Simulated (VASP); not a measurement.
Runs of VASP 6.6.1 on Br. The structure is that of space group Fm-3m (No. 225), or close to it. The cells are those of the table. 

| task | level | potentials or basis | cell | cutoff (eV) | smearing | gap on the mesh (eV) | pressure (GPa) |
| --- | --- | --- | --- | --- | --- | --- | --- |
| single point | r2SCAN | VASP PAW PBE potentials, release 64 (Br) | a = 3.190 Å, angles 60.0°, 1 atom | 550 | fermi-dirac 0.1 eV | none | (a) |
| single point | LDA | VASP PAW LDA potentials, release 64 (Br) | a = 3.057 Å, angles 60.0°, 1 atom | 500 | fermi-dirac 0.1 eV | none | 8.4 |
| relaxation of cell and atoms | LDA | VASP PAW LDA potentials, release 64 (Br) | relaxed from a = 3.367 Å, angles 60.0°, 1 atom | 500 | tetrahedron | none | 0.0 |
| single point | LDA | VASP PAW LDA potentials, release 64 (Br) | a = 3.183 Å, angles 60.0°, 1 atom | 500 | tetrahedron | none | 0.1 |

Alike in all rows: no spin polarisation; k mesh 14 × 14 × 14.

Problem. Fill in the values left out.

Solution. (a) 5.9.

Caveats: an odd number of electrons without spin polarisation forces a metal; a magnetic or distorted state may lie lower; the cell stands under pressure (at least some runs); tetrahedron occupations give inexact forces and stress in metals (at least some runs); the PAW data sets were made with another functional, which shifts forces and pressure a little (at least some runs).

A k mesh can miss the band edges, and the runs leave out spin-orbit coupling on Br.

A gap of «none» marks levels without a gap at the run's occupations.

Wall time of the runs: LDA single point (2 runs), 16 to 20 s each; LDA cell relaxation, 41 s; r2SCAN single point, 1.7 min. They ran on one MPI rank of Intel Xeon (Emerald Rapids) or Intel Xeon 8481C. Launch command: `mpirun -np 1 vasp_std > vasp.out`. Each time covers all that its run computed. The hosts were shared with other jobs.
